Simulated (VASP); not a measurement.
# LaCoPO (P4/nmm) in VASP: notebook

The runs below take LaCoPO through relaxation of shape and atoms at fixed volume, with PBE.

Program: VASP 6.6.1. These are calculated values, not measurements. Logs are shortened: lines on timing, memory, paths and dates and some standing lists are left out, and cuts for length are marked.

### Step 1. The cell of the first run

It takes space group P4/nmm (No. 129, tetragonal). The conventional cell has a = 3.965 Å, b = 3.965 Å, c = 8.546 Å, α = 90.00°, β = 90.00°, γ = 90.00°. La (site symmetry 4mm) has 4 O at 2.37 Å within 3.1 Å. Within 3.0 Å of Co (site symmetry -4m2) lie 4 P at 2.26 Å and 4 Co at 2.80 Å. P (site symmetry 4mm) has 4 Co at 2.26 Å within 3.0 Å. O (site symmetry -4m2) has 4 La at 2.37 Å and 4 O at 2.80 Å within 3.1 Å.

### Step 2. Relaxation of shape and atoms at fixed volume, PBE (16.79 Å³/atom)

Input file INCAR:

```
SYSTEM = LaCoPO
PREC = Accurate
ENCUT = 600
EDIFF = 1E-7
ISMEAR = 0
SIGMA = 0.05
LREAL = .FALSE.
LASPH = .TRUE.
NELM = 60
ALGO = Normal
ISIF = 4
LWAVE = .FALSE.
LCHARG = .FALSE.
GGA = PE
IBRION = 2
NSW = 60
EDIFFG = -0.01
```

Input file KPOINTS:

```
regular mesh
0
G
  8 8 4
  0 0 0
```

Input file POSCAR:

```
LaCoPO
1.0
    3.9646828332      0.0000000000      0.0000000000
    0.0000000000      3.9646828332      0.0000000000
    0.0000000000      0.0000000000      8.5455841397
La Co P O
2 2 2 2
Direct
    0.0000000000      0.5000000000      0.8485388744
    0.5000000000      0.0000000000      0.1514611256
    0.5000000000      0.5000000000      0.5000000000
    0.0000000000      0.0000000000      0.5000000000
    0.5000000000      0.0000000000      0.6259790174
    0.0000000000      0.5000000000      0.3740209826
    0.0000000000      0.0000000000      0.0000000000
    0.5000000000      0.5000000000      0.0000000000
```

Potentials or basis: VASP PAW PBE potentials, release 64 (La, Co, P, O).

The run is started by

```sh
cat potpaw_PBE.64/La/POTCAR potpaw_PBE.64/Co/POTCAR potpaw_PBE.64/P/POTCAR potpaw_PBE.64/O/POTCAR > POTCAR
mpirun -np 1 vasp_std > vasp.out
```

OUTCAR:

```text
SYSTEM = LaCoPO
   PREC = Accurate
   ENCUT = 600
   EDIFF = 1E-7
   ISMEAR = 0
   LREAL = .FALSE.
   LASPH = .TRUE.
   NELM = 60
   ISIF = 4
   GGA = PE
   IBRION = 2
   NSW = 60
   EDIFFG = -0.01

 ion  position               nearest neighbor table
   1  0.000  0.500  0.849-   7 2.37   8 2.37   7 2.37   8 2.37
   2  0.500  0.000  0.151-   7 2.37   8 2.37   8 2.37   7 2.37
   3  0.500  0.500  0.500-   5 2.26   6 2.26   5 2.26   6 2.26   4 2.80   4 2.80   4 2.80   4 2.80

   4  0.000  0.000  0.500-   5 2.26   6 2.26   6 2.26   5 2.26   3 2.80   3 2.80   3 2.80   3 2.80

   5  0.500  0.000  0.626-   3 2.26   4 2.26   3 2.26   4 2.26
   6  0.000  0.500  0.374-   3 2.26   4 2.26   4 2.26   3 2.26
   7  0.000  0.000  0.000-   1 2.37   2 2.37   1 2.37   2 2.37
   8  0.500  0.500  0.000-   1 2.37   2 2.37   2 2.37   1 2.37

  LATTYP: Found a simple tetragonal cell.
 ALAT       =     3.9646828332
 C/A-ratio  =     2.1554269280

  Lattice vectors:

 A1 = (   3.9646828332,   0.0000000000,   0.0000000000)
 A2 = (   0.0000000000,   3.9646828332,   0.0000000000)
 A3 = (   0.0000000000,   0.0000000000,   8.5455841397)

Analysis of symmetry for initial positions (statically):
=====================================================================
 Subroutine PRICEL returns:
 Original cell was already a primitive cell.

 Routine SETGRP: Setting up the symmetry group for a
 simple tetragonal supercell.

 Subroutine GETGRP returns: Found 16 space group operations
 (whereof  8 operations were pure point group operations)
 out of a pool of 16 trial point group operations.

The static configuration has the point symmetry D_2d.
 The point group associated with its full space group is D_4h.

Analysis of symmetry for dynamics (positions and initial velocities):
=====================================================================
 Subroutine PRICEL returns:
 Original cell was already a primitive cell.

 Routine SETGRP: Setting up the symmetry group for a
 simple tetragonal supercell.

 Subroutine GETGRP returns: Found 16 space group operations
 (whereof  8 operations were pure point group operations)
 out of a pool of 16 trial point group operations.

The dynamic configuration has the point symmetry D_2d.
 The point group associated with its full space group is D_4h.

 Subroutine INISYM returns: Found 16 space group operations
 (whereof  8 operations are pure point group operations),
 and found     1 'primitive' translations

----------------------------------------------------------------------------------------

                                     Primitive cell

  volume of cell :     134.3256

  direct lattice vectors                    reciprocal lattice vectors
     3.964682833  0.000000000  0.000000000     0.252226986  0.000000000  0.000000000
     0.000000000  3.964682833  0.000000000     0.000000000  0.252226986  0.000000000
     0.000000000  0.000000000  8.545584140     0.000000000  0.000000000  0.117019502

  length of vectors
     3.964682833  3.964682833  8.545584140     0.252226986  0.252226986  0.117019502

  position of ions in fractional coordinates (direct lattice)
     0.000000000  0.500000000  0.848538874
     0.500000000  0.000000000  0.151461126
     0.500000000  0.500000000  0.500000000
     0.000000000  0.000000000  0.500000000
     0.500000000  0.000000000  0.625979017
     0.000000000  0.500000000  0.374020983
     0.000000000  0.000000000  0.000000000
     0.500000000  0.500000000  0.000000000

  ion indices of the primitive-cell ions
   primitive index   ion index
                 1           1
                 2           2
                 3           3
                 4           4
                 5           5
                 6           6
                 7           7
                 8           8

----------------------------------------------------------------------------------------

 KPOINTS: regular mesh

Automatic generation of k-mesh.
 Grid dimensions read from file:
 generate k-points for:    8    8    4

 Generating k-lattice:

  Cartesian coordinates                     Fractional coordinates (reciprocal lattice)
     0.031528373  0.000000000  0.000000000     0.125000000  0.000000000  0.000000000
     0.000000000  0.031528373  0.000000000     0.000000000  0.125000000  0.000000000
     0.000000000  0.000000000  0.029254875     0.000000000  0.000000000  0.250000000

  Length of vectors
     0.031528373  0.031528373  0.029254875

  Shift w.r.t. Gamma in fractional coordinates (k-lattice)
     0.000000000  0.000000000  0.000000000

 Subroutine IBZKPT returns following result:
 ===========================================

 Found     45 irreducible k-points:

 Following reciprocal coordinates:
            Coordinates               Weight
  0.000000  0.000000  0.000000      1.000000
  0.125000  0.000000  0.000000      4.000000
  0.250000  0.000000  0.000000      4.000000
  0.375000  0.000000  0.000000      4.000000
  0.500000  0.000000  0.000000      2.000000
  0.125000  0.125000  0.000000      4.000000
[... 16 lines left out ...]
  0.375000  0.125000  0.250000     16.000000
  0.500000  0.125000  0.250000      8.000000
 [... further k-points ...]
   k-points           NKPTS =     45   k-points in BZ     NKDIM =     45   number of bands    NBANDS=     37
   number of dos      NEDOS =    301   number of ions     NIONS =      8
   total plane-waves  NPLWV =  71680
   dimension x,y,z NGX =    32 NGY =   32 NGZ =   70
   dimension x,y,z NGXF=    64 NGYF=   64 NGZF=  140
   ions per type =               2   2   2   2
   NGX,Y,Z   is equivalent  to a cutoff of  13.42, 13.42, 13.62 a.u.
   NGXF,Y,Z  is equivalent  to a cutoff of  26.84, 26.84, 27.24 a.u.
 SYSTEM =  LaCoPO
   PREC   = accura    normal or accurate (medium, high low for compatibility)
   ISTART =      0    job   : 0-new  1-cont  2-samecut
   ICHARG =      2    charge: 1-file 2-atom 10-const
   ISPIN  =      1    spin polarized calculation?
   LNONCOLLINEAR =      F non collinear calculations
   LSORBIT =      F    spin-orbit coupling
   LASPH  =      T    aspherical Exc in radial PAW
   ENCUT  =  600.0 eV  44.10 Ry    6.64 a.u.   7.92  7.92 17.07*2*pi/ulx,y,z
   NELM   =     60;   NELMIN=  2; NELMDL= -5     # of ELM steps
   EDIFF  = 0.1E-06   stopping-criterion for ELM
   LREAL  =      F    real-space projection
   EDIFFG = -.1E-01   stopping-criterion for IOM
   NSW    =     60    number of steps for IOM
   IBRION =      2    ionic relax: 0-MD 1-quasi-New 2-CG
   NFREE  =      1    steps in history (QN), initial steepest desc. (CG)
   ISIF   =      4    stress and relaxation
   ISYM   =      2    0-nonsym 1-usesym 2-fastsym
   POTIM  = 0.5000    time-step for ionic-motion
   TEBEG  =    0.0;   TEEND  =   0.0 temperature during run
   PSTRESS=    0.0 pullay stress
   NELECT =      62.0000    total number of electrons
   NUPDOWN=      -1.0000    fix difference up-down
   EMIN   =  10.00;   EMAX   =-10.00  energy-range for DOS
   EFERMI =   0.00;   METHOD = LEGACY
   ISMEAR =     0;   SIGMA  =   0.05  broadening in eV -4-tet -1-fermi 0-gaus
   EFERMI_NEDOS =   21; number of points for ismear=-14 and -15
   IALGO  =     38    algorithm
   IMIX   =      4    mixing-type and parameters
     AMIX     =   0.40;   BMIX     =  1.00
     AMIX_MAG =   1.60;   BMIX_MAG =  1.00
  volume/ion in A,a.u.               =      16.79       113.31
  Fermi-wavevector in a.u.,A,eV,Ry     =   1.265181  2.390845 21.778599  1.600682
  Thomas-Fermi vector in A             =   2.398447
   LORBIT       =      0    0 simple, 1 ext, 2 COOP (PROOUT), +10 PAW based schemes
   GGA     = PE    functional components
   LHFCALC =     F    Hartree Fock is set to
   AEXX    =    0.0000 exact exchange contribution
   IVDW    =     0    specifies the selected vdW correction
   LEPSILON=     F    determine dielectric tensor
   LRPA    =     F    only Hartree local field effects (RPA)
 conjugate gradient relaxation of ions
 non-spin polarized calculation
 Gauss-broadening in eV      SIGMA  =   0.05
  energy-cutoff  :      600.00
  volume of cell :      134.33
 maximum number of plane-waves:      4507
 NGX is ok and might be reduce to    32

--------------------------------------- Ionic step        1  -------------------------------------------

 number of electron      61.9999984 magnetization

 Free energy of the ion-electron system (eV)
  ---------------------------------------------------
  ext. energy  EPLUGINS =         0.00000000
  ---------------------------------------------------
  free energy    TOTEN  =       -60.39868264 eV

  energy without entropy =      -60.38961534  energy(sigma->0) =      -60.39414899

------------------------ aborting loop because EDIFF is reached ----------------------------------------

  FORCE on cell =-STRESS in cart. coord.  units (eV):
  Direction    XX          YY          ZZ          XY          YZ          ZX
  --------------------------------------------------------------------------------------
  -------------------------------------------------------------------------------------
  Total       -2.3224743     -2.3224743     -2.1750134      0.0000000      0.0000000      0.0000000
  in kB      -27.7014715    -27.7014715    -25.9426220      0.0000000      0.0000000      0.0000000
  external PRESSURE =     -27.1151883 kB  Pullay stress =       0.0000000 kB
[... 153 lines left out ...]
  energy  without entropy=      -60.3955235530  energy(sigma->0) =      -60.40009369

--------------------------------------- Ionic step        5  -------------------------------------------

 number of electron      61.9999984 magnetization

 Free energy of the ion-electron system (eV)
  ---------------------------------------------------
  ext. energy  EPLUGINS =         0.00000000
  ---------------------------------------------------
  free energy    TOTEN  =       -60.40476616 eV

  energy without entropy =      -60.39564188  energy(sigma->0) =      -60.40020402

 E-fermi :   8.2671     XC(G=0): -10.7637

 val. band max:        8.2637582255   @ k =   0.3750   0.2500   0.5000
 cond. band min:       8.3019866030   @ k =   0.2500   0.1250   0.0000
 fundamental gap:      0.0382283775
 Fermi energy:         8.2670715444

 k-point     1 :       0.0000    0.0000    0.0000
  band No.  band energies     occupation
      1     -23.8543      2.00000
      2     -23.6414      2.00000
      3     -11.2100      2.00000
      4      -9.7048      2.00000
      5      -7.6701      2.00000
      6      -7.6701      2.00000
[... 949 lines left out ...]
     36      10.8680      0.00000
     37      11.0327      0.00000

 [... further k-points ...]

------------------------ aborting loop because EDIFF is reached ----------------------------------------

  FORCE on cell =-STRESS in cart. coord.  units (eV):
  Direction    XX          YY          ZZ          XY          YZ          ZX
  --------------------------------------------------------------------------------------
  -------------------------------------------------------------------------------------
  Total       -1.6618817     -1.6618817     -1.7370298      0.0000000      0.0000000      0.0000000
  in kB      -19.8222080    -19.8222080    -20.7185418      0.0000000      0.0000000      0.0000000
  external PRESSURE =     -20.1209859 kB  Pullay stress =       0.0000000 kB
[... 23 lines left out ...]
  FREE ENERGIE OF THE ION-ELECTRON SYSTEM (eV)
  ---------------------------------------------------
  free  energy   TOTEN  =       -60.4047661641 eV

  energy  without entropy=      -60.3956418810  energy(sigma->0) =      -60.40020402

 reached required accuracy - stopping structural energy minimisation
```

It took 34 min on 1 thread of Intel Xeon 8259CL, shared host; peak memory 0.49 GiB.

What came out:

| Property | Result |
| --- | --- |
| Free energy | -60.4048 eV |
| Energy gained by relaxing | 0.8 meV/atom |
| Ionic steps | 5 |
| Pressure after relaxing | -2.0 GPa |
| Largest force after relaxing | 0.006 eV/Å |
| Band gap on the k mesh | zero (bands 31 and 32 overlap by 2.11 eV) |

Forces in eV/Å, atoms in the order of the input:
```
La   0.000  0.000 -0.002
La   0.000  0.000  0.002
Co   0.000  0.000  0.000
Co   0.000  0.000  0.000
P    0.000  0.000 -0.006
P    0.000  0.000  0.006
O    0.000  0.000  0.000
O    0.000  0.000  0.000
```

The path:
```
step  energy change (eV)  largest force (eV/Å)  pressure (GPa)  volume (Å³)
   1              0.0000                0.2571           -2.71       134.33
   2             -0.0054                0.0781           -2.16       134.33
   3             -0.0055                0.0648           -2.09       134.33
   4             -0.0060                0.0288           -2.03       134.33
   5             -0.0061                0.0060           -2.01       134.33
```

Final structure:
```xyz
8
Lattice="3.9625 0.0000 0.0000 0.0000 3.9625 0.0000 0.0000 0.0000 8.5552" Properties=species:S:1:pos:R:3 pbc="T T T"
La    3.9625    1.9812    7.2708
La    1.9812    0.0000    1.2844
Co    1.9812    1.9812    4.2776
Co    0.0000    0.0000    4.2776
P     1.9812    0.0000    5.3390
P     0.0000    1.9812    3.2162
O     0.0000    0.0000    0.0000
O     1.9812    1.9812    0.0000
```

Caveat: spin-orbit coupling is left out, which moves the levels of the heavy elements; the run has no spin polarisation.

### Step 3. Relaxation of shape and atoms at fixed volume, PBE (17.12 Å³/atom)

This run uses another cell than the first one, of 17.12 Å³/atom.

Changes to INCAR since step 2:

```diff
@@ -8,3 +8,3 @@
 LASPH = .TRUE.
-NELM = 60
+NELM = 80
 ALGO = Normal
```

Input file KPOINTS:

```
Automatic mesh
0
G
  8 8 4
  0 0 0
```

Input file POSCAR:

```
LaCoPO
1.0
    3.9859108705      0.0000000000      0.0000000000
    0.0000000000      3.9859108705      0.0000000000
    0.0000000000      0.0000000000      8.6205833738
La Co P O
2 2 2 2
Direct
    0.0000000000      0.5000000000      0.8498310148
    0.5000000000      0.0000000000      0.1501689852
    0.5000000000      0.5000000000      0.5000000000
    0.0000000000      0.0000000000      0.5000000000
    0.5000000000      0.0000000000      0.6242708081
    0.0000000000      0.5000000000      0.3757291919
    0.0000000000      0.0000000000      0.0000000000
    0.5000000000      0.5000000000      0.0000000000
```

Potentials or basis: VASP PAW PBE potentials, release 64 (La, Co, P, O).

The run is started by

```sh
cat potpaw_PBE.64/La/POTCAR potpaw_PBE.64/Co/POTCAR potpaw_PBE.64/P/POTCAR potpaw_PBE.64/O/POTCAR > POTCAR
mpirun -np 1 vasp_std > vasp.out
```

Run time: 34 min. Hardware: 1 thread of Intel Xeon 8259CL, shared host; peak memory 0.5 GiB.

The run converged. Its results:

```yaml
Free_energy: -60.3600 eV
Energy_gained_by_relaxing: 0.8 meV/atom
Ionic_steps: 5
Pressure_after_relaxing: -3.6 GPa
Largest_force_after_relaxing: 0.005 eV/Å
Band_gap_on_the_k_mesh: zero (bands 31 and 32 overlap by 2.08 eV)
```

Forces in eV/Å, atoms in the order of the input:
```
La   0.000  0.000 -0.003
La   0.000  0.000  0.003
Co   0.000  0.000  0.000
Co   0.000  0.000  0.000
P    0.000  0.000 -0.005
P    0.000  0.000  0.005
O    0.000  0.000  0.000
O    0.000  0.000  0.000
```

Stress tensor (GPa, compression positive):
```
-3.59  0.00  0.00
 0.00 -3.59  0.00
 0.00  0.00 -3.70
```

The path:
```tsv
step	energy change (eV)	largest force (eV/Å)	pressure (GPa)	volume (Å³)
1	0.0000	0.2494	-4.31	136.96
2	-0.0053	0.0835	-3.79	136.96
3	-0.0054	0.0665	-3.70	136.96
4	-0.0060	0.0310	-3.65	136.96
5	-0.0061	0.0054	-3.63	136.96
```

Final structure:
```
CELL_PARAMETERS angstrom
3.98436 0.00000 0.00000
0.00000 3.98436 0.00000
0.00000 0.00000 8.62730
ATOMIC_POSITIONS crystal
La 0.00000 0.50000 0.85114
La 0.50000 0.00000 0.14886
Co 0.50000 0.50000 0.50000
Co 0.00000 0.00000 0.50000
P 0.50000 0.00000 0.62227
P 0.00000 0.50000 0.37773
O 0.00000 0.00000 0.00000
O 0.50000 0.50000 0.00000
```

Levels at points of the mesh, in eV from the Fermi level:
```csv
k point,band 28,band 29,band 30,band 31,band 32,band 33,band 34,band 35
"(0.00, 0.00, 0.00)",-0.58,-0.58,-0.55,-0.35,1.34,1.69,2.01,2.17
"(0.50, 0.00, 0.00)",-1.74,-1.02,-1.02,0.89,0.89,0.97,0.97,2.36
"(0.50, 0.50, 0.00)",-1.60,-1.09,-1.09,-1.05,-1.05,-0.10,-0.10,2.55
"(0.00, 0.00, 0.50)",-0.58,-0.58,-0.38,-0.35,0.86,1.50,2.04,2.04
"(0.50, 0.00, 0.50)",-1.72,-1.04,-1.04,1.01,1.01,1.04,1.04,2.39
"(0.50, 0.50, 0.50)",-1.73,-1.09,-1.09,-1.08,-1.08,-0.10,-0.10,2.60
```

Caveat: spin-orbit coupling is left out, which moves the levels of the heavy elements; the run has no spin polarisation. Spin polarisation is off, so any magnetic state and its effect on volume and gap are missing.

The gap in the log of VASP goes by the Fermi energy; the results here count the filled bands.